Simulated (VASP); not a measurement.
# BeC2 (I4/mmm) in VASP: a series of runs

BeC2 is run at these levels: PBE; tasks: single point, relaxation of cell and atoms.

Everything below comes from runs of VASP 6.6.1. Logs are shortened: lines on timing, memory, paths and dates and some standing lists are left out, and cuts for length are marked.

### Step 1. The cell of the first run

Symmetry: I4/mmm, No. 139, tetragonal system. Conventional cell: a = 3.512 Å, b = 3.512 Å, c = 4.651 Å, α = 90.00°, β = 90.00°, γ = 90.00°. Within 2.3 Å of Be (site symmetry 4/mmm) lie 2 C at 1.70 Å. Within 1.8 Å of C (site symmetry 4mm) lie 1 C at 1.25 Å and 1 Be at 1.70 Å.

### Step 2. Single point, PBE

INCAR

```
SYSTEM = BeC2
ALGO = Normal
EDIFF = 1E-6
ENCUT = 520
GGA = PE
ISIF = 2
ISMEAR = 0
LASPH = .TRUE.
LCHARG = .FALSE.
LREAL = .FALSE.
LWAVE = .FALSE.
NBANDS = 12
NELM = 100
PREC = Accurate
SIGMA = 0.01
```

KPOINTS

```
k-points
0
G
  8 8 8
  0 0 0
```

POSCAR

```
BeC2
1.0
   -1.7559358331      1.7559358331      2.3253960030
    1.7559358331     -1.7559358331      2.3253960030
    1.7559358331      1.7559358331     -2.3253960030
Be C
1 2
Direct
    0.0000000000      0.0000000000      0.0000000000
    0.6342448183      0.6342448183      0.0000000000
    0.3657551817      0.3657551817      0.0000000000
```

Potentials or basis: VASP PAW PBE potentials, release 64 (Be, C).

On the command line:

```sh
cat potpaw_PBE.64/Be/POTCAR potpaw_PBE.64/C/POTCAR > POTCAR
mpirun -np 1 vasp_std > vasp.out
```

OUTCAR:

```text
SYSTEM = BeC2
   EDIFF = 1E-6
   ENCUT = 520
   GGA = PE
   ISIF = 2
   ISMEAR = 0
   LASPH = .TRUE.
   LREAL = .FALSE.
   NELM = 100
   PREC = Accurate

 ion  position               nearest neighbor table
   1  0.000  0.000  0.000-   2 1.70   3 1.70
   2  0.634  0.634  0.000-   3 1.25   1 1.70
   3  0.366  0.366  0.000-   2 1.25   1 1.70

  LATTYP: Found a body centered tetragonal cell.
 ALAT       =     3.5118716662
 C/A-ratio  =     1.3243057970

  Lattice vectors:

 A1 = (  -1.7559358331,   1.7559358331,   2.3253960030)
 A2 = (   1.7559358331,  -1.7559358331,   2.3253960030)
 A3 = (   1.7559358331,   1.7559358331,  -2.3253960030)

Analysis of symmetry for initial positions (statically):
=====================================================================
 Subroutine PRICEL returns:
 Original cell was already a primitive cell.

 Routine SETGRP: Setting up the symmetry group for a
 body centered tetragonal supercell.

 Subroutine GETGRP returns: Found 16 space group operations
 (whereof 16 operations were pure point group operations)
 out of a pool of 16 trial point group operations.

The static configuration has the point symmetry D_4h.

Analysis of symmetry for dynamics (positions and initial velocities):
=====================================================================
 Subroutine PRICEL returns:
 Original cell was already a primitive cell.

 Routine SETGRP: Setting up the symmetry group for a
 body centered tetragonal supercell.

 Subroutine GETGRP returns: Found 16 space group operations
 (whereof 16 operations were pure point group operations)
 out of a pool of 16 trial point group operations.

The dynamic configuration has the point symmetry D_4h.

 Subroutine INISYM returns: Found 16 space group operations
 (whereof 16 operations are pure point group operations),
 and found     1 'primitive' translations

----------------------------------------------------------------------------------------

                                     Primitive cell

  volume of cell :      28.6797

  direct lattice vectors                    reciprocal lattice vectors
    -1.755935833  1.755935833  2.325396003     0.000000000  0.284748446  0.215017141
     1.755935833 -1.755935833  2.325396003     0.284748446  0.000000000  0.215017141
     1.755935833  1.755935833 -2.325396003     0.284748446  0.284748446  0.000000000

  length of vectors
     3.402071115  3.402071115  3.402071115     0.356810942  0.356810942  0.402695114

  position of ions in fractional coordinates (direct lattice)
     0.000000000  0.000000000  0.000000000
     0.634244818  0.634244818  0.000000000
     0.365755182  0.365755182  0.000000000

  ion indices of the primitive-cell ions
   primitive index   ion index
                 1           1
                 2           2
                 3           3

----------------------------------------------------------------------------------------

 KPOINTS: k-points

Automatic generation of k-mesh.
 Grid dimensions read from file:
 generate k-points for:    8    8    8

 Generating k-lattice:

  Cartesian coordinates                     Fractional coordinates (reciprocal lattice)
     0.000000000  0.035593556  0.026877143     0.125000000 -0.000000000  0.000000000
     0.035593556  0.000000000  0.026877143    -0.000000000  0.125000000  0.000000000
     0.035593556  0.035593556  0.000000000     0.000000000  0.000000000  0.125000000

  Length of vectors
     0.044601368  0.044601368  0.050336889

  Shift w.r.t. Gamma in fractional coordinates (k-lattice)
     0.000000000  0.000000000  0.000000000

 Subroutine IBZKPT returns following result:
 ===========================================

 Found     59 irreducible k-points:

 Following reciprocal coordinates:
            Coordinates               Weight
  0.000000  0.000000  0.000000      1.000000
  0.125000  0.000000  0.000000      8.000000
  0.250000  0.000000  0.000000      8.000000
  0.375000  0.000000  0.000000      8.000000
  0.500000  0.000000  0.000000      4.000000
  0.125000  0.125000  0.000000      8.000000
[... 16 lines left out ...]
  0.250000  0.125000  0.125000     16.000000
  0.375000  0.125000  0.125000      8.000000
 [... further k-points ...]
   k-points           NKPTS =     59   k-points in BZ     NKDIM =     59   number of bands    NBANDS=     12
   number of dos      NEDOS =    301   number of ions     NIONS =      3
   total plane-waves  NPLWV =  21952
   dimension x,y,z NGX =    28 NGY =   28 NGZ =   28
   dimension x,y,z NGXF=    56 NGYF=   56 NGZF=   56
   ions per type =               1   2
   NGX,Y,Z   is equivalent  to a cutoff of  13.68, 13.68, 13.68 a.u.
   NGXF,Y,Z  is equivalent  to a cutoff of  27.37, 27.37, 27.37 a.u.
 SYSTEM =  BeC2
   PREC   = accura    normal or accurate (medium, high low for compatibility)
   ISTART =      0    job   : 0-new  1-cont  2-samecut
   ICHARG =      2    charge: 1-file 2-atom 10-const
   ISPIN  =      1    spin polarized calculation?
   LNONCOLLINEAR =      F non collinear calculations
   LSORBIT =      F    spin-orbit coupling
   LASPH  =      T    aspherical Exc in radial PAW
   ENCUT  =  520.0 eV  38.22 Ry    6.18 a.u.   6.33  6.33  6.33*2*pi/ulx,y,z
   NELM   =    100;   NELMIN=  2; NELMDL= -5     # of ELM steps
   EDIFF  = 0.1E-05   stopping-criterion for ELM
   LREAL  =      F    real-space projection
   EDIFFG = 0.1E-04   stopping-criterion for IOM
   NSW    =      0    number of steps for IOM
   IBRION =     -1    ionic relax: 0-MD 1-quasi-New 2-CG
   NFREE  =      0    steps in history (QN), initial steepest desc. (CG)
   ISIF   =      2    stress and relaxation
   ISYM   =      2    0-nonsym 1-usesym 2-fastsym
   POTIM  = 0.5000    time-step for ionic-motion
   TEBEG  =    0.0;   TEEND  =   0.0 temperature during run
   PSTRESS=    0.0 pullay stress
   NELECT =      10.0000    total number of electrons
   NUPDOWN=      -1.0000    fix difference up-down
   EMIN   =  10.00;   EMAX   =-10.00  energy-range for DOS
   EFERMI =   0.00;   METHOD = LEGACY
   ISMEAR =     0;   SIGMA  =   0.01  broadening in eV -4-tet -1-fermi 0-gaus
   EFERMI_NEDOS =   21; number of points for ismear=-14 and -15
   IALGO  =     38    algorithm
   IMIX   =      4    mixing-type and parameters
     AMIX     =   0.40;   BMIX     =  1.00
     AMIX_MAG =   1.60;   BMIX_MAG =  1.00
  volume/ion in A,a.u.               =       9.56        64.51
  Fermi-wavevector in a.u.,A,eV,Ry     =   1.152259  2.177454 18.064465  1.327701
  Thomas-Fermi vector in A             =   2.288911
   LORBIT       =      0    0 simple, 1 ext, 2 COOP (PROOUT), +10 PAW based schemes
   GGA     = PE    functional components
   LHFCALC =     F    Hartree Fock is set to
   AEXX    =    0.0000 exact exchange contribution
   IVDW    =     0    specifies the selected vdW correction
   LEPSILON=     F    determine dielectric tensor
   LRPA    =     F    only Hartree local field effects (RPA)
 non-spin polarized calculation
 Gauss-broadening in eV      SIGMA  =   0.01
  energy-cutoff  :      520.00
  volume of cell :       28.68
 maximum number of plane-waves:       789
 NGX is ok and might be reduce to    28
   NGX = 13   NGY = 13   NGZ = 13

 number of electron      10.0000000 magnetization

 Free energy of the ion-electron system (eV)
  ---------------------------------------------------
  ext. energy  EPLUGINS =         0.00000000
  ---------------------------------------------------
  free energy    TOTEN  =       -19.66301387 eV

  energy without entropy =      -19.66301387  energy(sigma->0) =      -19.66301387

 E-fermi :   2.9594     XC(G=0): -10.1891

 val. band max:        2.8366489986   @ k =  -0.1250   0.1250   0.1250
 cond. band min:       4.7168776606   @ k =   0.5000   0.5000   0.0000
 fundamental gap:      1.8802286620
 Fermi energy:         2.9593506989

 k-point     1 :       0.0000    0.0000    0.0000
  band No.  band energies     occupation
      1     -11.5785      2.00000
      2      -1.6141      2.00000
      3      -0.4149      2.00000
      4       2.8199      2.00000
      5       2.8199      2.00000
      6       6.8403      0.00000
      7       6.8403      0.00000
      8      11.1412      0.00000
      9      11.1412      0.00000
     10      12.9689      0.00000
     11      15.2555      0.00000
     12      16.5553      0.00000

 k-point     2 :       0.1250    0.0000    0.0000
  band No.  band energies     occupation
      1     -11.4382      2.00000
      2      -1.9766      2.00000
      3      -0.4450      2.00000
      4       2.5500      2.00000
      5       2.6217      2.00000
      6       6.9679      0.00000
      7       7.0142      0.00000
      8      10.7919      0.00000
      9      11.1727      0.00000
     10      12.7874      0.00000
     11      15.9376      0.00000
     12      16.2786      0.00000

 k-point     3 :       0.2500    0.0000    0.0000
  band No.  band energies     occupation
      1     -11.0616      2.00000
      2      -2.8681      2.00000
      3      -0.5327      2.00000
      4       2.0443      2.00000
      5       2.2788      2.00000
      6       6.8079      0.00000
      7       7.0043      0.00000
      8      10.9416      0.00000
      9      11.8955      0.00000
     10      12.5301      0.00000
     11      16.1855      0.00000
     12      18.1913      0.00000
[... 286 lines left out ...]
 k-point    23 :       0.2500    0.1250    0.1250
  band No.  band energies     occupation
      1     -10.4085      2.00000
      2      -3.5067      2.00000
      3      -0.6729      2.00000
      4       0.3827      2.00000
      5       0.8881      2.00000
      6       7.3020      0.00000
      7       7.6323      0.00000
      8      12.0556      0.00000
      9      12.2965      0.00000
     10      13.5454      0.00000
     11      18.7538      0.00000
     12      20.0400      0.00000

 k-point    24 :       0.3750    0.1250    0.1250
  band No.  band energies     occupation
      1     -10.2339      2.00000
      2      -3.7204      2.00000
      3      -0.7160      2.00000
      4       0.2562      2.00000
      5       0.4964      2.00000
      6       7.5563      0.00000
      7       7.6125      0.00000
      8      12.2171      0.00000
      9      12.6802      0.00000
     10      13.6632      0.00000
     11      19.0587      0.00000
     12      21.1976      0.00000

 [... further k-points ...]

------------------------ aborting loop because EDIFF is reached ----------------------------------------

  FORCE on cell =-STRESS in cart. coord.  units (eV):
  Direction    XX          YY          ZZ          XY          YZ          ZX
  --------------------------------------------------------------------------------------
  -------------------------------------------------------------------------------------
  Total        1.0872324      1.0872324      1.1438585      0.0000000      0.0000000      0.0000000
  in kB       60.7377610     60.7377610     63.9011551      0.0000000      0.0000000      0.0000000
  external PRESSURE =      61.7922257 kB  Pullay stress =       0.0000000 kB

 VOLUME and BASIS-vectors are now :
 -----------------------------------------------------------------------------
  energy-cutoff  :      520.00
  volume of cell :       28.68
      direct lattice vectors                 reciprocal lattice vectors
    -1.755935833  1.755935833  2.325396003     0.000000000  0.284748446  0.215017141
     1.755935833 -1.755935833  2.325396003     0.284748446  0.000000000  0.215017141
     1.755935833  1.755935833 -2.325396003     0.284748446  0.284748446  0.000000000

 POSITION                                       TOTAL-FORCE (eV/Angst)
 -----------------------------------------------------------------------------------
      0.00000      0.00000      0.00000         0.000000      0.000000     -0.000000
      0.00000      0.00000      2.94974        -0.000000     -0.000000      0.115304
      0.00000      0.00000      1.70105         0.000000      0.000000     -0.115304
 -----------------------------------------------------------------------------------
    total drift:                               -0.000000      0.000000     -0.000000

  FREE ENERGIE OF THE ION-ELECTRON SYSTEM (eV)
  ---------------------------------------------------
  free  energy   TOTEN  =       -19.6630138698 eV

  energy  without entropy=      -19.6630138698  energy(sigma->0) =      -19.66301387
```

Run time: 37 s. Hardware: 1 thread of Intel Xeon 8259CL, shared host; peak memory 0.16 GiB.

What came out:

```
Free energy            : -19.6630 eV
Pressure               : 6.2 GPa
Largest force          : 0.115 eV/Å
Band gap on the k mesh : 1.88 eV (least direct gap 2.72 eV)
```

Forces on the atoms (eV/Å):
```
Be   0.000  0.000  0.000
C    0.000  0.000  0.115
C    0.000  0.000 -0.115
```

Stress tensor (GPa, compression positive):
```
6.07 0.00 0.00
0.00 6.07 0.00
0.00 0.00 6.39
```

Levels at points of the mesh, in eV from the valence-band top:
```
           k point  band 2  band 3  band 4  band 5  band 6  band 7  band 8  band 9
(0.00, 0.00, 0.00)   -4.45   -3.25   -0.02   -0.02    4.00    4.00    8.30    8.30
(0.50, 0.00, 0.00)   -7.06   -3.50   -1.32   -0.85    3.24    3.71    9.49    9.62
(0.50, 0.50, 0.00)   -5.50   -5.32   -3.47   -0.84    1.88    7.62    9.25   10.20
(0.50, 0.50, 0.50)   -7.69   -3.37   -3.37   -2.11    6.81    7.22    8.69    8.69
```

Caveat: the cell stands under pressure.

(Part 1 of 2 ends here.)
